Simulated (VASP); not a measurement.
# In: electric field gradients with PBE

Crystal: In.

```xyz
1
Lattice="0.0000 2.4349 2.4349 2.4349 0.0000 2.4349 2.4349 2.4349 0.0000" Properties=species:S:1:pos:R:3 pbc="T T T"
In    0.0000    0.0000    0.0000
```

This cell differs from its parent crystal: volume scaled by 1.05.

| Item | Value |
| --- | --- |
| Program | VASP 6.6.1 |
| Task | electric field gradients |
| Functional | PBE |
| Potentials or basis | VASP PAW PBE potentials, release 64 (In_d) |
| Cutoff | 520 eV |
| k mesh | 15 × 15 × 15 |
| Occupations | fermi-dirac, width 0.05 eV |
| Spin | no spin polarisation |
| Dipole correction | no |
| Further INCAR settings | ALGO = Normal; EDIFF = 1e-08; NBANDS = 12 |

```yaml
Pressure: -1.5 GPa
```

Levels at points of the mesh, in eV from the Fermi level:
| k point | band 4 | band 5 | band 6 | band 7 | band 8 | band 9 |
| --- | --- | --- | --- | --- | --- | --- |
| (0.00, 0.00, 0.00) | -14.37 | -14.37 | -8.85 | 9.75 | 9.75 | 9.75 |

Run time: 62 s on 1 thread of Intel(R) Xeon(R) Platinum 8259CL CPU @ 2.50GHz (Skylake/Cascade Lake), with other jobs on the host, peak memory 0.18 GiB.

Caveat: without QUAD_EFG the Cq values of the log hold for a quadrupole moment of 1 mb, not for the nuclei; spin-orbit coupling is left out, which moves the levels of the heavy elements.
